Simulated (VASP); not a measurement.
# Al4B3P (P3m1) in VASP: single point with PBE

Aim: the single point of Al4B3P with PBE.

All numbers are computed with VASP 6.6.1; they aren't measurements. Logs are shortened: lines on timing, memory, paths and dates and some standing lists are left out, and cuts for length are marked.

## 1. The cell of the first run

The structure is trigonal, space group P3m1 (No. 156). The conventional cell has a = 3.103 Å, b = 3.103 Å, c = 11.647 Å, α = 90.00°, β = 90.00°, γ = 120.00°. Al (site symmetry 3m) has 9 B at 2.22 to 2.57 Å within 2.9 Å. Al (site symmetry 3m) has 3 B at 2.20 Å and 3 P at 2.55 Å within 2.9 Å. Al (site symmetry 3m) has 6 B at 2.37 to 2.39 Å and 3 Al at 2.80 Å within 3.1 Å. Al (site symmetry 3m) has 3 P at 2.47 Å and 9 Al at 2.80 to 3.10 Å within 3.3 Å. Within 2.9 Å of B (site symmetry 3m) lie 6 Al at 2.20 to 2.22 Å. Within 2.4 Å of B (site symmetry 3m) lie 3 B at 1.79 Å and 3 Al at 2.37 Å. B (site symmetry 3m) has 3 B at 1.79 Å and 3 Al at 2.39 Å within 2.4 Å. P (site symmetry 3m) has 6 Al at 2.47 to 2.55 Å and 6 P at 3.10 Å within 3.3 Å.

## 2. Single point, PBE

Contents of INCAR:

```
SYSTEM = Al4B3P
PREC = Accurate
ENCUT = 500
EDIFF = 1E-6
ISMEAR = 0
SIGMA = 0.2
LREAL = .FALSE.
LASPH = .TRUE.
NELM = 120
ALGO = Normal
ISIF = 2
LWAVE = .FALSE.
LCHARG = .FALSE.
GGA = PE
NBANDS = 23
GGA_COMPAT = .FALSE.
```

Contents of KPOINTS:

```
regular mesh
0
G
  6 6 2
  0 0 0
```

Contents of POSCAR:

```
Al4B3P
1.0
    3.1028700472      0.0000000000      0.0000000000
   -1.5514350236      2.6871642855      0.0000000000
    0.0000000000      0.0000000000     11.6469721948
Al B P
4 3 1
Direct
    0.0000000000      0.0000000000      0.2731108875
    0.6666666667      0.3333333333      0.4957415294
    0.0000000000      0.0000000000     -0.0178285083
    0.3333333333      0.6666666667      0.7971781355
    0.3333333333      0.6666666667      0.3861564322
    0.3333333333      0.6666666667      0.1152010953
    0.6666666667      0.3333333333      0.1181312098
    0.0000000000      0.0000000000      0.6513092185
```

Potentials or basis: VASP PAW PBE potentials, release 64 (Al, B, P).

The run is started by

```sh
$ cat potpaw_PBE.64/Al/POTCAR potpaw_PBE.64/B/POTCAR potpaw_PBE.64/P/POTCAR > POTCAR
$ mpirun -np 1 vasp_std > vasp.out
```

OUTCAR:

```text
SYSTEM = Al4B3P
   PREC = Accurate
   ENCUT = 500
   EDIFF = 1E-6
   ISMEAR = 0
   LREAL = .FALSE.
   LASPH = .TRUE.
   NELM = 120
   ISIF = 2
   GGA = PE

 ion  position               nearest neighbor table
   1  0.000  0.000  0.273-   5 2.22   5 2.22   5 2.22   7 2.54   7 2.54   7 2.54   6 2.57   6 2.57
                             6 2.57   2 3.15   2 3.15   2 3.15
   2  0.667  0.333  0.496-   5 2.20   5 2.20   5 2.20   8 2.55   8 2.55   8 2.55   1 3.15   1 3.15
                             1 3.15
   3  0.000  0.000  0.982-   6 2.37   6 2.37   6 2.37   7 2.39   7 2.39   7 2.39   4 2.80   4 2.80
                             4 2.80
   4  0.333  0.667  0.797-   8 2.47   8 2.47   8 2.47   3 2.80   3 2.80   3 2.80
   5  0.333  0.667  0.386-   2 2.20   2 2.20   2 2.20   1 2.22   1 2.22   1 2.22
   6  0.333  0.667  0.115-   7 1.79   7 1.79   7 1.79   3 2.37   3 2.37   3 2.37   1 2.57   1 2.57
                             1 2.57
   7  0.667  0.333  0.118-   6 1.79   6 1.79   6 1.79   3 2.39   3 2.39   3 2.39   1 2.54   1 2.54
                             1 2.54
   8  0.000  0.000  0.651-   4 2.47   4 2.47   4 2.47   2 2.55   2 2.55   2 2.55

  LATTYP: Found a hexagonal cell.
 ALAT       =     3.1028700472
 C/A-ratio  =     3.7536126288

  Lattice vectors:

 A1 = (   3.1028700472,   0.0000000000,   0.0000000000)
 A2 = (  -1.5514350236,   2.6871642855,   0.0000000000)
 A3 = (   0.0000000000,   0.0000000000,  11.6469721948)

Analysis of symmetry for initial positions (statically):
=====================================================================
 Subroutine PRICEL returns:
 Original cell was already a primitive cell.

 Routine SETGRP: Setting up the symmetry group for a
 hexagonal supercell.

 Subroutine GETGRP returns: Found  6 space group operations
 (whereof  6 operations were pure point group operations)
 out of a pool of 24 trial point group operations.

The static configuration has the point symmetry C_3v.

Analysis of symmetry for dynamics (positions and initial velocities):
=====================================================================
 Subroutine PRICEL returns:
 Original cell was already a primitive cell.

 Routine SETGRP: Setting up the symmetry group for a
 hexagonal supercell.

 Subroutine GETGRP returns: Found  6 space group operations
 (whereof  6 operations were pure point group operations)
 out of a pool of 24 trial point group operations.

The dynamic configuration has the point symmetry C_3v.

 Subroutine INISYM returns: Found  6 space group operations
[... 104 lines left out ...]
   ISIF   =      2    stress and relaxation
   ISYM   =      2    0-nonsym 1-usesym 2-fastsym
   POTIM  = 0.5000    time-step for ionic-motion
   TEBEG  =    0.0;   TEEND  =   0.0 temperature during run
   PSTRESS=    0.0 pullay stress
   NELECT =      26.0000    total number of electrons
   NUPDOWN=      -1.0000    fix difference up-down
   EMIN   =  10.00;   EMAX   =-10.00  energy-range for DOS
   EFERMI =   0.00;   METHOD = LEGACY
   ISMEAR =     0;   SIGMA  =   0.20  broadening in eV -4-tet -1-fermi 0-gaus
   EFERMI_NEDOS =   21; number of points for ismear=-14 and -15
   IALGO  =     38    algorithm
   IMIX   =      4    mixing-type and parameters
     AMIX     =   0.40;   BMIX     =  1.00
     AMIX_MAG =   1.60;   BMIX_MAG =  1.00
  volume/ion in A,a.u.               =      12.14        81.92
  Fermi-wavevector in a.u.,A,eV,Ry     =   1.055137  1.993920 15.147568  1.113315
  Thomas-Fermi vector in A             =   2.190324
   LORBIT       =      0    0 simple, 1 ext, 2 COOP (PROOUT), +10 PAW based schemes
   GGA     = PE    functional components
   LHFCALC =     F    Hartree Fock is set to
   AEXX    =    0.0000 exact exchange contribution
   IVDW    =     0    specifies the selected vdW correction
   LEPSILON=     F    determine dielectric tensor
   LRPA    =     F    only Hartree local field effects (RPA)
 non-spin polarized calculation
 Gauss-broadening in eV      SIGMA  =   0.20
  energy-cutoff  :      500.00
  volume of cell :       97.11
 maximum number of plane-waves:      2490
 NGX is ok and might be reduce to    24
   NGX = 11   NGY = 11   NGZ = 43

 number of electron      26.0000000 magnetization

 Free energy of the ion-electron system (eV)
  ---------------------------------------------------
  ext. energy  EPLUGINS =         0.00000000
  ---------------------------------------------------
  free energy    TOTEN  =       -39.45997582 eV

  energy without entropy =      -39.40783270  energy(sigma->0) =      -39.43390426

 E-fermi :   8.3233     XC(G=0): -10.9060

 val. band max:        8.2124696685   @ k =   0.3333   0.0000   0.0000
 cond. band min:       8.3787142992   @ k =   0.3333   0.1667   0.0000
 fundamental gap:      0.1662446306
 Fermi energy:         8.3232507595

 k-point     1 :       0.0000    0.0000    0.0000
  band No.  band energies     occupation
      1      -5.6651      2.00000
      2      -5.3642      2.00000
      3      -3.1641      2.00000
      4      -0.5604      2.00000
      5      -0.2846      2.00000
      6       3.7835      2.00000
[... 353 lines left out ...]
     22      14.1847      0.00000
     23      14.7217      0.00000

------------------------ aborting loop because EDIFF is reached ----------------------------------------

  FORCE on cell =-STRESS in cart. coord.  units (eV):
  Direction    XX          YY          ZZ          XY          YZ          ZX
  --------------------------------------------------------------------------------------
  -------------------------------------------------------------------------------------
  Total       -0.0938397     -0.0938397     -0.0706699      0.0000000      0.0000000      0.0000000
  in kB       -1.5481979     -1.5481979     -1.1659347      0.0000000      0.0000000      0.0000000
  external PRESSURE =      -1.4207768 kB  Pullay stress =       0.0000000 kB

 VOLUME and BASIS-vectors are now :
 -----------------------------------------------------------------------------
  energy-cutoff  :      500.00
  volume of cell :       97.11
      direct lattice vectors                 reciprocal lattice vectors
     3.102870047  0.000000000  0.000000000     0.322282269  0.186069755  0.000000000
    -1.551435024  2.687164286  0.000000000     0.000000000  0.372139510  0.000000000
     0.000000000  0.000000000 11.646972195     0.000000000  0.000000000  0.085859224

 POSITION                                       TOTAL-FORCE (eV/Angst)
 -----------------------------------------------------------------------------------
      0.00000      0.00000      3.18091         0.000000     -0.000000      0.022687
      1.55144      0.89572      5.77389         0.000000     -0.000000      0.007034
      0.00000      0.00000     11.43932        -0.000000     -0.000000     -0.026919
     -0.00000      1.79144      9.28471         0.000000     -0.000000     -0.007996
     -0.00000      1.79144      4.49755        -0.000000     -0.000000     -0.019261
     -0.00000      1.79144      1.34174        -0.000000      0.000000     -0.012090
      1.55144      0.89572      1.37587         0.000000     -0.000000      0.032790
      0.00000      0.00000      7.58578        -0.000000     -0.000000      0.003755
 -----------------------------------------------------------------------------------
    total drift:                                0.000000     -0.000000     -0.000949

  FREE ENERGIE OF THE ION-ELECTRON SYSTEM (eV)
  ---------------------------------------------------
  free  energy   TOTEN  =       -39.4599758209 eV

  energy  without entropy=      -39.4078326968  energy(sigma->0) =      -39.43390426
```

stdout:

```text
POSCAR found type information on POSCAR AlB P
 POSCAR found :  3 types and       8 ions
 scaLAPACK will be used
 LDA part: xc-table for (Slater+PW92), standard interpolation
 POSCAR, INCAR and KPOINTS ok, starting setup
 FFT: planning ... GRIDC
 FFT: planning ... GRID_SOFT
 FFT: planning ... GRID
 WAVECAR not read
 entering main loop
```

It took 28 s on 1 thread of Intel Xeon Platinum 8259CL at 2.50GHz (Skylake/Cascade Lake), shared host; peak memory 0.21 GiB.

What came out:

```yaml
Free_energy: -39.4600 eV
Pressure: -0.1 GPa
Largest_force: 0.033 eV/Å
Band_gap_on_the_k_mesh: zero (band 13 reaches 10.77 eV, above the bottom of band 14 at 6.76 eV)
```

Forces in eV/Å, atoms in the order of the input:
```
Al   0.000  0.000  0.023
Al   0.000  0.000  0.007
Al   0.000  0.000 -0.027
Al   0.000  0.000 -0.008
B    0.000  0.000 -0.019
B    0.000  0.000 -0.012
B    0.000  0.000  0.033
P    0.000  0.000  0.004
```

Levels at points of the mesh, in eV from the Fermi level:
| k point | band 10 | band 11 | band 12 | band 13 | band 14 | band 15 | band 16 | band 17 |
| --- | --- | --- | --- | --- | --- | --- | --- | --- |
| (0.00, 0.00, 0.00) | 2.04 | 2.04 | 2.13 | 2.44 | 2.44 | 4.02 | 4.02 | 4.07 |
| (0.50, 0.00, 0.00) | -3.61 | -3.28 | -0.54 | -0.47 | -0.16 | 0.31 | 0.90 | 2.14 |
| (0.00, 0.00, 0.50) | 0.58 | 2.04 | 2.04 | 2.44 | 2.44 | 4.02 | 4.02 | 6.39 |
| (0.50, 0.00, 0.50) | -2.64 | -2.29 | -1.95 | -0.99 | -0.55 | 0.33 | 1.62 | 2.30 |

Caveat: the k points lie up to 0.39 Å⁻¹ apart.
